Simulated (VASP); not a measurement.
# Hf7CrO16 (a cell with a defect) in VASP: electric field gradients with PBE+U

Aim: the electric field gradients of Hf7CrO16 (a cell with a defect) with PBE+U.

Everything below comes from runs of VASP 6.6.1. Logs are shortened: lines on timing, memory, paths and dates and some standing lists are left out, and cuts for length are marked.

### Step 1. The cell of the first run

The cell holds a defect, 24 atoms: a = 7.117 Å, b = 7.117 Å, c = 7.117 Å, α = 60.00°, β = 60.00°, γ = 60.00°.

### Step 2. Electric field gradients, PBE+U, collinear spin, ferromagnetic start

File INCAR:

```
SYSTEM = Hf7CrO16
PREC     = Accurate       ! precision mode
ENCUT    = 520            ! plane-wave cutoff, eV
EDIFF    = 1E-8           ! SCF threshold, eV
ISMEAR   = -1             ! smearing method
SIGMA    = 0.01           ! smearing width, eV
LREAL    = Auto         
LASPH    = .TRUE.         ! aspherical terms in the spheres
NELM     = 150            ! most SCF steps
ALGO     = Normal         ! electronic algorithm
ISIF     = 2              ! what is computed and relaxed
LWAVE    = .FALSE.        ! write WAVECAR
LCHARG   = .FALSE.        ! write CHGCAR
ISPIN    = 2              ! spin polarisation
MAGMOM   = 3 0 0 0 0 0 0 0 0 0 0 0 0 0 0 0 0 0 0 0 0 0 0 0 ! initial moments
LORBIT   = 11             ! projections on sites
LMAXMIX  = 4              ! l up to which the mixer works
LDAU     = .TRUE.         ! DFT+U
LDAUTYPE = 2            
LDAUL    = 2 -1 -1        ! shell
LDAUU    = 3.5 0 0        ! U, eV
LDAUJ    = 0 0 0        
LDAUPRINT= 1            
GGA      = PE             ! functional
LEFG     = .TRUE.       
NELECT   = 179.0        
NBANDS   = 111            ! bands
```

File KPOINTS:

```
regular mesh
0
G
  3 3 3
  0 0 0
```

File POSCAR:

```
Hf7CrO16
1.0
    0.0000000000      5.0321592200      5.0321592200
    5.0321592200      0.0000000000      5.0321592200
    5.0321592200      5.0321592200      0.0000000000
Cr Hf O
1 7 16
Direct
    0.0000000000      0.0000000000      0.0000000000
    0.0000000000      0.0000000000      0.5000000000
    0.0000000000      0.5000000000      0.0000000000
    0.0000000000      0.5000000000      0.5000000000
    0.5000000000      0.0000000000      0.0000000000
    0.5000000000      0.0000000000      0.5000000000
    0.5000000000      0.5000000000      0.0000000000
    0.5000000000      0.5000000000      0.5000000000
    0.3755905105      0.3755905105      0.3755905105
    0.3755905105      0.3755905105      0.8732284684
    0.3755905105      0.8732284684      0.3755905105
    0.3754841693      0.8748386102      0.8748386102
    0.8732284684      0.3755905105      0.3755905105
    0.8748386102      0.3754841693      0.8748386102
    0.8748386102      0.8748386102      0.3754841693
    0.8748386102      0.8748386102      0.8748386102
    0.1251613898      0.1251613898      0.1251613898
    0.1251613898      0.1251613898      0.6245158307
    0.1251613898      0.6245158307      0.1251613898
    0.1267715316      0.6244094895      0.6244094895
    0.6245158307      0.1251613898      0.1251613898
    0.6244094895      0.1267715316      0.6244094895
    0.6244094895      0.6244094895      0.1267715316
    0.6244094895      0.6244094895      0.6244094895
```

Potentials or basis: VASP PAW PBE potentials, release 64 (Cr_pv, Hf_pv, O).

On the command line:

```bash
cat potpaw_PBE.64/Cr_pv/POTCAR potpaw_PBE.64/Hf_pv/POTCAR potpaw_PBE.64/O/POTCAR > POTCAR
mpirun -np 1 vasp_std > vasp.out
```

OUTCAR:

```text
SYSTEM = Hf7CrO16
   PREC = Accurate
   ENCUT = 520
   EDIFF = 1E-8
   ISMEAR = -1
   LREAL = Auto
   LASPH = .TRUE.
   NELM = 150
   ISIF = 2
   ISPIN = 2
   LORBIT = 11
   GGA = PE
   NELECT = 179.0

 ion  position               nearest neighbor table
   1  0.000  0.000  0.000-  12 2.18  14 2.18  15 2.18  18 2.18  19 2.18  21 2.18  17 2.18  16 2.18

   2  0.000  0.000  0.500-  16 2.18  17 2.18  15 2.18  18 2.18  11 2.18  13 2.18  20 2.18  22 2.18
                             4 3.56   6 3.56   3 3.56   5 3.56   3 3.56   4 3.56   8 3.56   5 3.56
   3  0.000  0.500  0.000-  16 2.18  17 2.18  14 2.18  19 2.18  10 2.18  13 2.18  20 2.18  23 2.18
                             4 3.56   7 3.56   2 3.56   4 3.56   8 3.56   2 3.56   5 3.56   5 3.56
   4  0.000  0.500  0.500-  14 2.18  19 2.18  18 2.18  15 2.18   9 2.18  24 2.18  20 2.18  13 2.18
                             8 3.56   2 3.56   3 3.56   3 3.56   7 3.56   2 3.56   6 3.56   6 3.56
   5  0.500  0.000  0.000-  16 2.18  17 2.18  12 2.18  21 2.18  10 2.18  11 2.18  22 2.18  23 2.18
                             6 3.56   7 3.56   2 3.56   6 3.56   8 3.56   3 3.56   7 3.56   8 3.56
   6  0.500  0.000  0.500-  12 2.18  21 2.18  18 2.18  15 2.18   9 2.18  24 2.18  22 2.18  11 2.18
                             8 3.56   2 3.56   5 3.56   5 3.56   7 3.56   4 3.56   7 3.56   8 3.56
   7  0.500  0.500  0.000-  12 2.18  14 2.18  19 2.18  21 2.18   9 2.18  24 2.18  23 2.18  10 2.18
                             8 3.56   3 3.56   5 3.56   4 3.56   6 3.56   8 3.56   5 3.56   6 3.56
   8  0.500  0.500  0.500-  10 2.17  11 2.17  13 2.17  20 2.17  22 2.17  23 2.17   9 2.17  24 2.17
                             7 3.56   4 3.56   6 3.56   3 3.56   5 3.56   7 3.56   2 3.56   5 3.56
   9  0.376  0.376  0.376-   8 2.17   6 2.18   7 2.18   4 2.18
  10  0.376  0.376  0.873-   8 2.17   5 2.18   3 2.18   7 2.18
  11  0.376  0.873  0.376-   8 2.17   5 2.18   2 2.18   6 2.18
  12  0.375  0.875  0.875-   6 2.18   7 2.18   5 2.18   1 2.18
  13  0.873  0.376  0.376-   8 2.17   3 2.18   2 2.18   4 2.18
  14  0.875  0.375  0.875-   4 2.18   7 2.18   3 2.18   1 2.18
[... 8 lines left out ...]
  23  0.624  0.624  0.127-   8 2.17   5 2.18   3 2.18   7 2.18
  24  0.624  0.624  0.624-   8 2.17   6 2.18   7 2.18   4 2.18

  LATTYP: Found a face centered cubic cell.
 ALAT       =    10.0643184400

  Lattice vectors:

 A1 = (   0.0000000000,   5.0321592200,   5.0321592200)
 A2 = (   5.0321592200,   0.0000000000,   5.0321592200)
 A3 = (   5.0321592200,   5.0321592200,   0.0000000000)

Analysis of symmetry for initial positions (statically):
=====================================================================
 Subroutine PRICEL returns:
 Original cell was already a primitive cell.

 Routine SETGRP: Setting up the symmetry group for a
 face centered cubic supercell.

 Subroutine GETGRP returns: Found 48 space group operations
 (whereof 48 operations were pure point group operations)
 out of a pool of 48 trial point group operations.

The static configuration has the point symmetry O_h .

Analysis of symmetry for dynamics (positions and initial velocities):
=====================================================================
 Subroutine PRICEL returns:
 Original cell was already a primitive cell.

 Routine SETGRP: Setting up the symmetry group for a
 face centered cubic supercell.

 Subroutine GETGRP returns: Found 48 space group operations
 (whereof 48 operations were pure point group operations)
 out of a pool of 48 trial point group operations.

The dynamic configuration has the point symmetry O_h .

Analysis of structural, dynamic, and magnetic symmetry:
=====================================================================
 Subroutine PRICEL returns:
 Original cell was already a primitive cell.

 Routine SETGRP: Setting up the symmetry group for a
 face centered cubic supercell.

 Subroutine GETGRP returns: Found 48 space group operations
 (whereof 48 operations were pure point group operations)
 out of a pool of 48 trial point group operations.

The overall configuration has the point symmetry O_h .

 Subroutine INISYM returns: Found 48 space group operations
 (whereof 48 operations are pure point group operations),
 and found     1 'primitive' translations

----------------------------------------------------------------------------------------

                                     Primitive cell

  volume of cell :     254.8550

  direct lattice vectors                    reciprocal lattice vectors
     0.000000000  5.032159220  5.032159220    -0.099360926  0.099360926  0.099360926
     5.032159220  0.000000000  5.032159220     0.099360926 -0.099360926  0.099360926
     5.032159220  5.032159220  0.000000000     0.099360926  0.099360926 -0.099360926
[... 207 lines left out ...]
      5     -25.7359      1.00000
      6     -25.7359      1.00000
[... 405 lines left out ...]
    100       9.2208      0.00000
    101       9.2552      0.00000
 Fermi energy:         6.3101984303

 spin component 2

 k-point     1 :       0.0000    0.0000    0.0000
  band No.  band energies     occupation
      1     -35.7082      1.00000
      2     -35.7082      1.00000
      3     -35.7082      1.00000
      4     -25.7308      1.00000
      5     -25.7308      1.00000
      6     -25.7308      1.00000
[... 405 lines left out ...]
    100       9.4944      0.00000
    101       9.5454      0.00000
 [bands above 101 left out]

------------------------ aborting loop because EDIFF is reached ----------------------------------------

  FORCE on cell =-STRESS in cart. coord.  units (eV):
  Direction    XX          YY          ZZ          XY          YZ          ZX
  --------------------------------------------------------------------------------------
  -------------------------------------------------------------------------------------
  Total       16.2793742     16.2793742     16.2793742     -0.0000000      0.0000000     -0.0000000
  in kB      102.3422998    102.3422998    102.3422998     -0.0000000      0.0000000     -0.0000000
  external PRESSURE =     102.3422998 kB  Pullay stress =       0.0000000 kB

 VOLUME and BASIS-vectors are now :
 -----------------------------------------------------------------------------
  energy-cutoff  :      520.00
  volume of cell :      254.85
      direct lattice vectors                 reciprocal lattice vectors
     0.000000000  5.032159220  5.032159220    -0.099360926  0.099360926  0.099360926
     5.032159220  0.000000000  5.032159220     0.099360926 -0.099360926  0.099360926
     5.032159220  5.032159220  0.000000000     0.099360926  0.099360926 -0.099360926

 POSITION                                       TOTAL-FORCE (eV/Angst)
 -----------------------------------------------------------------------------------
      0.00000      0.00000      0.00000         0.000000      0.000000     -0.000000
      2.51608      2.51608      0.00000         0.000000      0.000000      0.000000
      2.51608      0.00000      2.51608         0.000000      0.000000     -0.000000
      5.03216      2.51608      2.51608         0.000000      0.000000      0.000000
      0.00000      2.51608      2.51608         0.000000      0.000000      0.000000
      2.51608      5.03216      2.51608         0.000000      0.000000      0.000000
[... 16 lines left out ...]
      3.78006      3.78006      6.28426         0.005873      0.005873     -0.005873
      6.28426      6.28426      6.28426        -0.005873     -0.005873     -0.005873
 -----------------------------------------------------------------------------------
    total drift:                                0.000000      0.000000      0.000000

  FREE ENERGIE OF THE ION-ELECTRON SYSTEM (eV)
  ---------------------------------------------------
  free  energy   TOTEN  =      -226.7212541157 eV

  energy  without entropy=     -226.7164089774  energy(sigma->0) =     -226.71883155

 Electric field gradients (V/A^2)
---------------------------------------------------------------------
 ion       V_xx      V_yy      V_zz      V_xy      V_xz      V_yz
---------------------------------------------------------------------
   1      -0.000    -0.000     0.000    -0.001    -0.001    -0.001
   2      -4.837    -4.837     9.673   -34.041    -0.001    -0.001
   3      -4.837     9.673    -4.837    -0.001   -34.041    -0.001
   4       9.673    -4.837    -4.837    -0.000    -0.000    34.042
   5       9.673    -4.837    -4.837    -0.001    -0.001   -34.041
   6      -4.837     9.673    -4.837    -0.000    34.042    -0.000
[... 16 lines left out ...]
  23      -0.000    -0.000     0.000     0.301    -0.296    -0.296
  24       0.000     0.000     0.000     0.301     0.301     0.301
---------------------------------------------------------------------

 Electric field gradients after diagonalization (V/A^2)
 (convention: |V_zz| > |V_xx| > |V_yy|)
----------------------------------------------------------------------
 ion       V_xx      V_yy      V_zz     asymmetry (V_yy - V_xx)/ V_zz
----------------------------------------------------------------------
   1       0.001     0.001    -0.002       0.000
   2      29.205     9.673   -38.878       0.502
   3      29.205     9.673   -38.878       0.502
   4      29.205     9.673   -38.878       0.502
   5      29.205     9.673   -38.878       0.502
   6      29.205     9.673   -38.878       0.502
[... 16 lines left out ...]
  23      -0.301    -0.294     0.596       0.012
  24      -0.301    -0.301     0.603       0.000
----------------------------------------------------------------------

           NMR quadrupolar parameters

 Cq : quadrupolar parameter    Cq=e*Q*V_zz/h
 eta: asymmetry parameters     (V_yy - V_xx)/ V_zz
 Q  : nuclear electric quadrupole moment in mb (millibarn)
----------------------------------------------------------------------
 ion       Cq(MHz)       eta       Q (mb)
----------------------------------------------------------------------
   1      -0.000       0.000       1.000
   2      -0.094       0.502       1.000
   3      -0.094       0.502       1.000
   4      -0.094       0.502       1.000
   5      -0.094       0.502       1.000
   6      -0.094       0.502       1.000
[... 16 lines left out ...]
  23       0.001       0.012       1.000
  24       0.001       0.000       1.000
----------------------------------------------------------------------

 total charge

# of ion       s       p       d       tot
------------------------------------------
    1        0.219   6.220   3.894  10.333
    2        0.303   6.610   1.429   8.342
    3        0.303   6.610   1.429   8.342
    4        0.303   6.610   1.429   8.342
    5        0.303   6.610   1.429   8.342
    6        0.303   6.610   1.429   8.342
[... 16 lines left out ...]
   23        1.564   3.577   0.000   5.140
   24        1.564   3.577   0.000   5.140
--------------------------------------------------
tot         27.377 109.419  13.923 150.718

 magnetization (x)

# of ion       s       p       d       tot
------------------------------------------
    1        0.024   0.025   3.124   3.173
    2        0.001   0.002   0.011   0.015
    3        0.001   0.002   0.011   0.015
    4        0.001   0.002   0.011   0.015
    5        0.001   0.002   0.011   0.015
    6        0.001   0.002   0.011   0.015
[... 16 lines left out ...]
   23       -0.000  -0.004   0.000  -0.004
   24       -0.000  -0.004   0.000  -0.004
--------------------------------------------------
tot          0.033  -0.308   3.199   2.924
```

It took 13 min on 1 thread of Intel Xeon (Emerald Rapids), shared host; peak memory 0.6 GiB.

What came out:

```yaml
Free_energy: -226.7213 eV
Largest_force: 0.299 eV/Å
Net_moment: 3.00 μB per cell
Site_moments: Cr +3.17; Hf +0.01; O -0.00, -0.04 (each value once) μB
Largest_electric_field_gradient_by_atom: Cr -0.0; Hf -38.9, -0.0 (each value once); O +0.6, +22.0 (each value once) V/Å²
Valence_electrons_inside_the_program's_atomic_spheres: Cr 10.33; Hf 8.34, 8.39 (each value once); O 5.14, 5.10 (each value once)
```

Forces on the atoms (eV/Å):
```
Cr   0.000  0.000  0.000
Hf   0.000  0.000  0.000
Hf   0.000  0.000  0.000
Hf   0.000  0.000  0.000
Hf   0.000  0.000  0.000
Hf   0.000  0.000  0.000
Hf   0.000  0.000  0.000
Hf   0.000  0.000  0.000
O    0.006  0.006  0.006
O   -0.006 -0.006  0.006
O   -0.006  0.006 -0.006
O   -0.173  0.173  0.173
O    0.006 -0.006 -0.006
O    0.173 -0.173  0.173
O    0.173  0.173 -0.173
O   -0.173 -0.173 -0.173
O    0.173  0.173  0.173
O   -0.173 -0.173  0.173
O   -0.173  0.173 -0.173
O   -0.006  0.006  0.006
O    0.173 -0.173 -0.173
O    0.006 -0.006  0.006
O    0.006  0.006 -0.006
O   -0.006 -0.006 -0.006
```

Levels at points of the mesh, in eV from the Fermi level:
Spin up:
| k point | band 89 | band 90 | band 91 | band 92 | band 93 | band 94 |
| --- | --- | --- | --- | --- | --- | --- |
| (0.00, 0.00, 0.00) | -1.78 | -1.61 | -0.11 | -0.11 | -0.11 | 1.80 |
Spin down:
```
           k point  band 86  band 87  band 88  band 89  band 90  band 91
(0.00, 0.00, 0.00)    -1.80    -1.80    -1.72     1.91     2.03     2.03
```

Electric field gradients, principal values (V/Å²):
```
atom    least   middle  greatest (by size)
1 Cr    0.001    0.001              -0.002
2 Hf    9.673   29.205             -38.878
3 Hf    9.673   29.205             -38.878
4 Hf    9.673   29.205             -38.878
5 Hf    9.673   29.205             -38.878
6 Hf    9.673   29.205             -38.878
7 Hf    9.673   29.205             -38.878
8 Hf    0.000    0.000              -0.001
 9 O   -0.301   -0.301               0.603
10 O   -0.294   -0.301               0.596
11 O   -0.294   -0.301               0.596
12 O  -11.002  -11.009              22.010
13 O   -0.294   -0.301               0.596
14 O  -11.002  -11.009              22.010
15 O  -11.002  -11.009              22.010
16 O  -11.009  -11.009              22.018
17 O  -11.009  -11.009              22.018
18 O  -11.002  -11.009              22.010
19 O  -11.002  -11.009              22.010
20 O   -0.294   -0.301               0.596
21 O  -11.002  -11.009              22.010
22 O   -0.294   -0.301               0.596
23 O   -0.294   -0.301               0.596
24 O   -0.301   -0.301               0.603
```

Eigenvalues of the final occupation matrices:
| site | spin | trace | eigenvalues |
| --- | --- | --- | --- |
| site 1 d | 1 | 3.52 | 0.54 0.54 0.54 0.95 0.95 |
| site 1 d | 2 | 0.39 | 0.02 0.02 0.12 0.12 0.12 |

Caveat: the k points lie up to 0.36 Å⁻¹ apart; the cell carries a net charge on a neutralising background, which shifts energy and pressure; the cell is charged against a uniform background, so pressure and absolute levels hang on convention; without QUAD_EFG the Cq values of the log hold for a quadrupole moment of 1 mb, not for the nuclei; spin-orbit coupling is left out, which moves the levels of the heavy elements.
